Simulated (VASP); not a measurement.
A run of VASP 6.6.1 is set up as follows.

Contents of INCAR:

```
SYSTEM = PbSe
PREC = Accurate
ENCUT = 500
EDIFF = 1E-6
ISMEAR = 0
SIGMA = 0.01
LREAL = .FALSE.
LASPH = .TRUE.
NELM = 120
ALGO = Normal
ISIF = 2
LWAVE = .FALSE.
LCHARG = .TRUE.
GGA = PE
LELF = .TRUE.
LVHAR = .TRUE.
NBANDS = 17
GGA_COMPAT = .FALSE.
```

Contents of KPOINTS:

```
regular mesh
0
G
  4 4 4
  0 0 0
```

File POSCAR:

```
PbSe
1.0
    4.3284130000      0.0000000000      0.0000000000
    2.1642065000      3.7485156161      0.0000000000
    2.1642065000      1.2495052054      3.5341344153
Pb Se
1 1
Direct
    0.0000000000      0.0000000000      0.0000000000
    0.5000000000      0.5000000000      0.5000000000
```

Potentials or basis: VASP PAW PBE potentials, release 64 (Pb_d, Se).

The run is started by

```sh
$ cat potpaw_PBE.64/Pb_d/POTCAR potpaw_PBE.64/Se/POTCAR > POTCAR
$ mpirun -np 1 vasp_std > vasp.out
```

**Question.** What does it give for the band gap on the k mesh?

**Answer.** 0.29 eV.

**Question.** Estimate the pressure.

**Answer.** 2.4 GPa.

Caveat: the k points lie up to 0.44 Å⁻¹ apart; spin-orbit coupling is left out, which moves the levels of the heavy elements. A k mesh can miss the band edges.

Time and hardware: the PBE single point behind this (2 atoms in its input) took 8.4 s on one MPI rank of Intel Xeon 8481C. The host was shared with other jobs, which can slow a run.
